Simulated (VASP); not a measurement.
# Eu (Cmcm) in VASP: single point with LDA+U

Aim: the single point of Eu with LDA+U.

Program: VASP 6.6.1. These are calculated values, not measurements. Logs are shortened: lines on timing, memory, paths and dates and some standing lists are left out, and cuts for length are marked.

**1. The cell of the first run**

The structure is orthorhombic, space group Cmcm (No. 63). The conventional cell has a = 3.994 Å, b = 6.959 Å, c = 6.341 Å, α = 90.00°, β = 90.00°, γ = 90.00°. Eu (site symmetry m2m) has 12 Eu at 3.90 to 4.01 Å within 5.1 Å.

**2. Single point, LDA+U, collinear spin, antiferromagnetic start**

INCAR

```
SYSTEM = Eu
PREC = Accurate ; ENCUT = 520
EDIFF = 1E-7 ; ISMEAR = -1
SIGMA = 0.08 ; LREAL = .FALSE.
LASPH = .TRUE. ; NELM = 150
ALGO = Normal ; ISIF = 2
LWAVE = .FALSE. ; LCHARG = .FALSE.
ISPIN = 2 ; MAGMOM = 7 -7
LORBIT = 11 ; LMAXMIX = 6
LDAU = .TRUE. ; LDAUTYPE = 2
LDAUL = 3 ; LDAUU = 2
LDAUJ = 0 ; LDAUPRINT = 1
GGA = CA ; NBANDS = 28
```

KPOINTS

```
Automatic mesh
0
G
  10 10 5
  0 0 0
```

POSCAR

```
Eu
1.0
    1.9970665100     -3.4797093800      0.0000000000
    1.9970665100      3.4797093800      0.0000000000
    0.0000000000      0.0000000000      6.3407250500
Eu
2
Direct
    0.8368671400      0.1631328600      0.7500000000
    0.1631328600      0.8368671400      0.2500000000
```

Potentials or basis: VASP PAW PBE potentials, release 64 (Eu).

Started as:

```console
cat potpaw_PBE.64/Eu/POTCAR > POTCAR
mpirun -np 1 vasp_std > vasp.out
```

OUTCAR:

```text
SYSTEM = Eu
   PREC = Accurate
   ENCUT = 520
   EDIFF = 1E-7
   ISMEAR = -1
   LREAL = .FALSE.
   LASPH = .TRUE.
   NELM = 150
   ISIF = 2
   ISPIN = 2
   LORBIT = 11
   GGA = CA

 ion  position               nearest neighbor table
   1  0.837  0.163  0.750-
   2  0.163  0.837  0.250-

  LATTYP: Found a base centered orthorhombic cell.
 ALAT       =     3.9941330200
 B/A-ratio  =     1.7424103617
 C/A-ratio  =     1.5875097345

  Lattice vectors:

 A1 = (   1.9970665100,  -3.4797093800,   0.0000000000)
 A2 = (   1.9970665100,   3.4797093800,   0.0000000000)
 A3 = (   0.0000000000,   0.0000000000,   6.3407250500)

Analysis of symmetry for initial positions (statically):
=====================================================================
 Subroutine PRICEL returns:
 Original cell was already a primitive cell.

 Routine SETGRP: Setting up the symmetry group for a
 base centered orthorhombic supercell.

 Subroutine GETGRP returns: Found  8 space group operations
 (whereof  4 operations were pure point group operations)
 out of a pool of  8 trial point group operations.

The static configuration has the point symmetry C_2h.
 The point group associated with its full space group is D_2h.

Analysis of symmetry for dynamics (positions and initial velocities):
=====================================================================
 Subroutine PRICEL returns:
 Original cell was already a primitive cell.

 Routine SETGRP: Setting up the symmetry group for a
 base centered orthorhombic supercell.

 Subroutine GETGRP returns: Found  8 space group operations
 (whereof  4 operations were pure point group operations)
 out of a pool of  8 trial point group operations.

The dynamic configuration has the point symmetry C_2h.
 The point group associated with its full space group is D_2h.

Analysis of structural, dynamic, and magnetic symmetry:
=====================================================================
 Subroutine PRICEL returns:
 Original cell was already a primitive cell.

 Routine SETGRP: Setting up the symmetry group for a
 base centered orthorhombic supercell.

 Subroutine GETGRP returns: Found  8 space group operations
 (whereof  4 operations were pure point group operations)
 out of a pool of  8 trial point group operations.

The overall configuration has the point symmetry C_2h.
 The point group associated with its full space group is D_2h.

 Subroutine INISYM returns: Found  8 space group operations
 (whereof  4 operations are pure point group operations),
 and found     1 'primitive' translations

----------------------------------------------------------------------------------------

                                     Primitive cell

[... 163 lines left out ...]
  o =  0.0003  v =  0.0000  0.0000  0.0000  0.0000  0.0000  0.0000  0.0000  0.0138 -0.0000 -0.9999  0.0000 -0.0000 -0.0000 -0.0000      0.0000  0.0000  0.0000  0.0000  0.0000  0.0000  0.0000  0.0000  0.0000  0.0000  0.0000  0.0000  0.0000  0.0000
  o =  0.0003  v =  0.0000  0.0000  0.0000  0.0000  0.0000  0.0000  0.0000 -0.0000  0.0000  0.0000  0.0188  0.0000 -0.9998  0.0000      0.0000  0.0000  0.0000  0.0000  0.0000  0.0000  0.0000  0.0000  0.0000  0.0000  0.0000  0.0000  0.0000  0.0000
  o =  0.0003  v =  0.0000  0.0000  0.0000  0.0000  0.0000  0.0000  0.0000 -0.0000 -1.0000  0.0000  0.0000  0.0000 -0.0000  0.0000      0.0000  0.0000  0.0000  0.0000  0.0000  0.0000  0.0000  0.0000  0.0000  0.0000  0.0000  0.0000  0.0000  0.0000
  o =  0.0003  v =  0.0000  0.0000  0.0000  0.0000  0.0000  0.0000  0.0000 -0.0000 -0.0000  0.0000 -0.0000 -0.9998 -0.0000 -0.0204      0.0000  0.0000  0.0000  0.0000  0.0000  0.0000  0.0000  0.0000  0.0000  0.0000  0.0000  0.0000  0.0000  0.0000
  o =  0.9489  v = -0.9999  0.0000  0.0118 -0.0000  0.0000 -0.0000  0.0000  0.0000  0.0000  0.0000  0.0000  0.0000  0.0000  0.0000      0.0000  0.0000  0.0000  0.0000  0.0000  0.0000  0.0000  0.0000  0.0000  0.0000  0.0000  0.0000  0.0000  0.0000
  o =  0.9546  v =  0.0000 -0.0000  0.0000  0.9998 -0.0000  0.0209  0.0000  0.0000  0.0000  0.0000  0.0000  0.0000  0.0000  0.0000      0.0000  0.0000  0.0000  0.0000  0.0000  0.0000  0.0000  0.0000  0.0000  0.0000  0.0000  0.0000  0.0000  0.0000
  o =  0.9630  v =  0.0000  0.0000  0.0000 -0.0209 -0.0000  0.9998 -0.0000  0.0000  0.0000  0.0000  0.0000  0.0000  0.0000  0.0000      0.0000  0.0000  0.0000  0.0000  0.0000  0.0000  0.0000  0.0000  0.0000  0.0000  0.0000  0.0000  0.0000  0.0000
  o =  0.9635  v =  0.0000 -1.0000 -0.0000 -0.0000  0.0000  0.0000  0.0000  0.0000  0.0000  0.0000  0.0000  0.0000  0.0000  0.0000      0.0000  0.0000  0.0000  0.0000  0.0000  0.0000  0.0000  0.0000  0.0000  0.0000  0.0000  0.0000  0.0000  0.0000
  o =  0.9698  v =  0.0000 -0.0000  0.0000 -0.0000 -1.0000 -0.0000 -0.0024  0.0000  0.0000  0.0000  0.0000  0.0000  0.0000  0.0000      0.0000  0.0000  0.0000  0.0000  0.0000  0.0000  0.0000  0.0000  0.0000  0.0000  0.0000  0.0000  0.0000  0.0000
  o =  0.9699  v = -0.0118  0.0000 -0.9999  0.0000 -0.0000  0.0000 -0.0000  0.0000  0.0000  0.0000  0.0000  0.0000  0.0000  0.0000      0.0000  0.0000  0.0000  0.0000  0.0000  0.0000  0.0000  0.0000  0.0000  0.0000  0.0000  0.0000  0.0000  0.0000
  o =  0.9704  v =  0.0000  0.0000 -0.0000 -0.0000 -0.0024  0.0000  1.0000  0.0000  0.0000  0.0000  0.0000  0.0000  0.0000  0.0000      0.0000  0.0000  0.0000  0.0000  0.0000  0.0000  0.0000  0.0000  0.0000  0.0000  0.0000  0.0000  0.0000  0.0000

atom =   2  type =  1  l = 3

 onsite density matrix

spin component  1

  0.0002 -0.0000 -0.0000  0.0000 -0.0000  0.0000  0.0000
 -0.0000  0.0003 -0.0000 -0.0000  0.0000  0.0000  0.0000
 -0.0000 -0.0000  0.0003 -0.0000 -0.0000  0.0000 -0.0000
  0.0000 -0.0000 -0.0000  0.0002  0.0000 -0.0000  0.0000
 -0.0000  0.0000 -0.0000  0.0000  0.0003 -0.0000  0.0000
  0.0000  0.0000  0.0000 -0.0000 -0.0000  0.0003  0.0000
  0.0000  0.0000 -0.0000  0.0000  0.0000  0.0000  0.0002

spin component  2

  0.9489  0.0000  0.0002 -0.0000  0.0000 -0.0000  0.0000
  0.0000  0.9635  0.0000  0.0000 -0.0000  0.0000 -0.0000
  0.0002  0.0000  0.9699 -0.0000  0.0000  0.0000 -0.0000
 -0.0000  0.0000 -0.0000  0.9546 -0.0000 -0.0002 -0.0000
  0.0000 -0.0000  0.0000 -0.0000  0.9698  0.0000 -0.0000
 -0.0000  0.0000  0.0000 -0.0002  0.0000  0.9630 -0.0000
  0.0000 -0.0000 -0.0000 -0.0000 -0.0000 -0.0000  0.9704

 occupancies and eigenvectors

  o =  0.0002  v =  0.9999  0.0000  0.0138 -0.0000  0.0000 -0.0000 -0.0000  0.0000  0.0000  0.0000  0.0000  0.0000  0.0000  0.0000      0.0000  0.0000  0.0000  0.0000  0.0000  0.0000  0.0000  0.0000  0.0000  0.0000  0.0000  0.0000  0.0000  0.0000
  o =  0.0002  v =  0.0000 -0.0000  0.0000 -0.0000 -0.0204 -0.0000  0.9998  0.0000  0.0000  0.0000  0.0000  0.0000  0.0000  0.0000      0.0000  0.0000  0.0000  0.0000  0.0000  0.0000  0.0000  0.0000  0.0000  0.0000  0.0000  0.0000  0.0000  0.0000
  o =  0.0002  v = -0.0000 -0.0000 -0.0000 -0.9998  0.0000 -0.0188 -0.0000  0.0000  0.0000  0.0000  0.0000  0.0000  0.0000  0.0000      0.0000  0.0000  0.0000  0.0000  0.0000  0.0000  0.0000  0.0000  0.0000  0.0000  0.0000  0.0000  0.0000  0.0000
  o =  0.0003  v =  0.0138 -0.0000 -0.9999 -0.0000 -0.0000  0.0000 -0.0000  0.0000  0.0000  0.0000  0.0000  0.0000  0.0000  0.0000      0.0000  0.0000  0.0000  0.0000  0.0000  0.0000  0.0000  0.0000  0.0000  0.0000  0.0000  0.0000  0.0000  0.0000
  o =  0.0003  v = -0.0000 -0.0000  0.0000 -0.0188  0.0000  0.9998  0.0000  0.0000  0.0000  0.0000  0.0000  0.0000  0.0000  0.0000      0.0000  0.0000  0.0000  0.0000  0.0000  0.0000  0.0000  0.0000  0.0000  0.0000  0.0000  0.0000  0.0000  0.0000
  o =  0.0003  v =  0.0000 -1.0000  0.0000  0.0000  0.0000 -0.0000 -0.0000  0.0000  0.0000  0.0000  0.0000  0.0000  0.0000  0.0000      0.0000  0.0000  0.0000  0.0000  0.0000  0.0000  0.0000  0.0000  0.0000  0.0000  0.0000  0.0000  0.0000  0.0000
  o =  0.0003  v = -0.0000 -0.0000  0.0000 -0.0000 -0.9998  0.0000 -0.0204  0.0000  0.0000  0.0000  0.0000  0.0000  0.0000  0.0000      0.0000  0.0000  0.0000  0.0000  0.0000  0.0000  0.0000  0.0000  0.0000  0.0000  0.0000  0.0000  0.0000  0.0000
  o =  0.9489  v =  0.0000  0.0000  0.0000  0.0000  0.0000  0.0000  0.0000  0.9999 -0.0000 -0.0118  0.0000 -0.0000  0.0000 -0.0000      0.0000  0.0000  0.0000  0.0000  0.0000  0.0000  0.0000  0.0000  0.0000  0.0000  0.0000  0.0000  0.0000  0.0000
  o =  0.9546  v =  0.0000  0.0000  0.0000  0.0000  0.0000  0.0000  0.0000  0.0000 -0.0000 -0.0000 -0.9998 -0.0000 -0.0209  0.0000      0.0000  0.0000  0.0000  0.0000  0.0000  0.0000  0.0000  0.0000  0.0000  0.0000  0.0000  0.0000  0.0000  0.0000
  o =  0.9630  v =  0.0000  0.0000  0.0000  0.0000  0.0000  0.0000  0.0000 -0.0000  0.0000 -0.0000 -0.0209  0.0000  0.9998  0.0000      0.0000  0.0000  0.0000  0.0000  0.0000  0.0000  0.0000  0.0000  0.0000  0.0000  0.0000  0.0000  0.0000  0.0000
  o =  0.9635  v =  0.0000  0.0000  0.0000  0.0000  0.0000  0.0000  0.0000  0.0000  1.0000  0.0000 -0.0000 -0.0000 -0.0000 -0.0000      0.0000  0.0000  0.0000  0.0000  0.0000  0.0000  0.0000  0.0000  0.0000  0.0000  0.0000  0.0000  0.0000  0.0000
  o =  0.9698  v =  0.0000  0.0000  0.0000  0.0000  0.0000  0.0000  0.0000  0.0000 -0.0000  0.0000  0.0000 -1.0000  0.0000 -0.0024      0.0000  0.0000  0.0000  0.0000  0.0000  0.0000  0.0000  0.0000  0.0000  0.0000  0.0000  0.0000  0.0000  0.0000
  o =  0.9699  v =  0.0000  0.0000  0.0000  0.0000  0.0000  0.0000  0.0000 -0.0118  0.0000 -0.9999  0.0000 -0.0000 -0.0000 -0.0000      0.0000  0.0000  0.0000  0.0000  0.0000  0.0000  0.0000  0.0000  0.0000  0.0000  0.0000  0.0000  0.0000  0.0000
  o =  0.9704  v =  0.0000  0.0000  0.0000  0.0000  0.0000  0.0000  0.0000  0.0000 -0.0000  0.0000 -0.0000  0.0024  0.0000 -1.0000      0.0000  0.0000  0.0000  0.0000  0.0000  0.0000  0.0000  0.0000  0.0000  0.0000  0.0000  0.0000  0.0000  0.0000

 number of electron      33.9999996 magnetization       0.0000000

 Free energy of the ion-electron system (eV)
  ---------------------------------------------------
  ext. energy  EPLUGINS =         0.00000000
  ---------------------------------------------------
  free energy    TOTEN  =       -21.97745866 eV

  energy without entropy =      -21.91684748  energy(sigma->0) =      -21.94715307

 E-fermi :   1.6206     XC(G=0):  -8.8939

 val. band max:        1.6192237252   @ k =   0.4000   0.4000   0.0000
 cond. band min:       1.6245413285   @ k =   0.3000   0.2000   0.0000
 fundamental gap:      0.0053176033
 Fermi energy:         1.6206012731

 spin component 1

 k-point     1 :       0.0000    0.0000    0.0000
  band No.  band energies     occupation
      1     -39.3311      1.00000
      2     -36.4805      1.00000
      3     -18.3735      1.00000
      4     -18.1923      1.00000
      5     -18.1875      1.00000
      6     -16.2176      1.00000
[... 1481 lines left out ...]
     27       6.9627      0.00000
     28       7.2462      0.00000

 [... further k-points ...]

------------------------ aborting loop because EDIFF is reached ----------------------------------------

  FORCE on cell =-STRESS in cart. coord.  units (eV):
  Direction    XX          YY          ZZ          XY          YZ          ZX
  --------------------------------------------------------------------------------------
  -------------------------------------------------------------------------------------
  Total       -1.5856622     -1.5277471     -0.6171390      0.0000000     -0.0000000      0.0000000
  in kB      -28.8281546    -27.7752285    -11.2199046      0.0000000     -0.0000000      0.0000000
  external PRESSURE =     -22.6077626 kB  Pullay stress =       0.0000000 kB

 VOLUME and BASIS-vectors are now :
 -----------------------------------------------------------------------------
  energy-cutoff  :      520.00
  volume of cell :       88.13
      direct lattice vectors                 reciprocal lattice vectors
     1.997066510 -3.479709380  0.000000000     0.250367225 -0.143690161  0.000000000
     1.997066510  3.479709380  0.000000000     0.250367225  0.143690161  0.000000000
     0.000000000  0.000000000  6.340725050     0.000000000  0.000000000  0.157710671

 POSITION                                       TOTAL-FORCE (eV/Angst)
 -----------------------------------------------------------------------------------
      1.99707     -2.34440      4.75554         0.000000      0.011118      0.000000
      1.99707      2.34440      1.58518         0.000000     -0.011118     -0.000000
 -----------------------------------------------------------------------------------
    total drift:                                0.000000     -0.000000     -0.000000

  FREE ENERGIE OF THE ION-ELECTRON SYSTEM (eV)
  ---------------------------------------------------
  free  energy   TOTEN  =       -21.9774586637 eV

  energy  without entropy=      -21.9168474777  energy(sigma->0) =      -21.94715307

 total charge

# of ion       s       p       d       f       tot
--------------------------------------------------
    1        2.082   5.662   0.256   6.735  14.734
    2        2.082   5.662   0.256   6.735  14.734
--------------------------------------------------
tot          4.163  11.323   0.512  13.470  29.468

 magnetization (x)

# of ion       s       p       d       f       tot
--------------------------------------------------
    1        0.002  -0.083   0.080   6.732   6.731
    2       -0.002   0.083  -0.080  -6.732  -6.731
--------------------------------------------------
tot          0.000   0.000   0.000  -0.000  -0.000
```

Wall time 17 min (1 thread of Intel Xeon 8481C, shared host); peak memory 0.44 GiB.

What came out:

* Free energy: -21.9775 eV
* Pressure: -2.3 GPa
* Largest force: 0.011 eV/Å
* Band gap on the k mesh: zero (filled and empty bands overlap)
* Net moment: 0.00 μB per cell
* Site moments: Eu +6.73, -6.73 μB
* Valence electrons inside the program's atomic spheres: Eu 14.73

Forces on the atoms (eV/Å):
```
Eu   0.000  0.011  0.000
Eu   0.000 -0.011  0.000
```

Eigenvalues of the final occupation matrices:
| site | spin | trace | eigenvalues |
| --- | --- | --- | --- |
| site 1 f | 1 | 6.74 | 0.95 0.95 0.96 0.96 0.97 0.97 0.97 |
| site 1 f | 2 | 0.00 | 0.00 0.00 0.00 0.00 0.00 0.00 0.00 |
| site 2 f | 1 | 0.00 | 0.00 0.00 0.00 0.00 0.00 0.00 0.00 |
| site 2 f | 2 | 6.74 | 0.95 0.95 0.96 0.96 0.97 0.97 0.97 |

Caveat: the antiferromagnetic order is the one typed at the start, and another may lie lower; the PAW data sets were made with another functional, which shifts forces and pressure a little; spin-orbit coupling is left out, which moves the levels of the heavy elements. The state reached can hang on the start; a lower one may exist.
